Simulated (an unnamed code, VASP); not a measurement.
PbO in VASP and in the unnamed code

POSCAR

```
PbO
1.0
    3.9744000000      0.0000000000      0.0000000000
    0.0000000000      3.9744000000      0.0000000000
    0.0000000000      0.0000000000      5.0219000000
Pb O
2 2
Direct
    0.0000000000      0.5000000000      0.2356000000
    0.5000000000      0.0000000000      0.7644000000
    0.0000000000      0.0000000000      0.0000000000
    0.5000000000      0.5000000000      0.0000000000
```

Contents of INCAR.step1:

```
  PREC = Accurate
  ENCUT = 520
  ISMEAR = 0
  SIGMA = 0.1
  LREAL = F
  LASPH = T
  NELM = 60
  NBANDS = 28
  GGA = PE
  ALGO = Normal
  EDIFF = 1E-4
  LWAVE = T
  LCHARG = F
```

Contents of INCAR.step2:

```
  PREC = Accurate
  ENCUT = 520
  EDIFF = 1E-7
  ISMEAR = 0
  SIGMA = 0.1
  LREAL = F
  LASPH = T
  NELM = 60
  ALGO = Normal
  ISIF = 2
  LWAVE = F
  LCHARG = F
  METAGGA = R2SCAN
  LMIXTAU = T
  LUSE_VDW = T
  IVDW_NL = 2
  BPARAM = 11.95
  CPARAM = 0.0093
  NBANDS = 28
  ISTART = 1
```

Contents of KPOINTS:

```
regular mesh
0
Gamma
  4 4 4
```

Input for the unnamed code:

```yaml
crystal:
  lattice:
    - [3.9744, 0.0, 0.0]
    - [0.0, 3.9744, 0.0]
    - [0.0, 0.0, 5.0219]
  atoms:
    - { symbol: Pb, position: [0.0, 0.5, 0.2356] }
    - { symbol: Pb, position: [0.5, 0.0, 0.7644] }
    - { symbol: O, position: [0.0, 0.0, 0.0] }
    - { symbol: O, position: [0.5, 0.5, 0.0] }
basis:
  ecutwfc: 500
kpoints:
  mp_grid: { grid: [4, 4, 4] }
hamiltonian:
  xc: r2scan
  dispersion: rvv10
  pseudopotentials: { kind: paw, paw: { folder: soft_1 } }
scf:
  occupations: { method: gaussian, width: 0.1 }
output:
  forces: true
  stress: true
  eigenvalues: true
```

Alike in both runs: task single point; functional r2SCAN; dispersion rVV10; k mesh 4 × 4 × 4; occupations gaussian, width 0.1 eV; no spin polarisation.

|  | VASP | unnamed code |
| --- | --- | --- |
| version | VASP 6.6.1 | unnamed code |
| potentials or method | VASP PAW PBE potentials, release 64 (Pb_d, O) | scalar-relativistic, plane waves, PAW |
| plane-wave cutoff (eV) | 520 | 500 |
| valence electrons in the cell | 40 | 40 |

|  | VASP | unnamed code | unnamed code less VASP |
| --- | --- | --- | --- |
| gap on the k mesh at the Fermi level (eV) | 1.50 | 1.51 | +0.006 |
| least direct gap on the mesh (eV) | 2.68 | 2.69 | +0.007 |
| pressure (GPa) | 0.9 | 0.3 | -0.63 |
| traceless stress, the component that is largest in VASP (GPa) | -0.16 | -0.05 | +0.105 |
| rms of the force components (eV/Å) | 0.071 | 0.021 | -0.0496 |

VASP's potentials were made for PBE, not for r2SCAN. Atom by atom the forces differ by 0.050 eV/Å (rms over components).

Spin-orbit coupling is off throughout.

Cost of the runs:

- unnamed code: 6.6 s of wall time on 2 threads of an Arm Neoverse V2, started by `dft run input.yaml --threads 2 --pin off --max-ram 5120MiB --backend cpu --events-out ev --progress --plain --runs-dir out`.

Each time is that of a single run on a shared host, so it is rough. A time includes anything else that the run computed. The unnamed code was a development build.
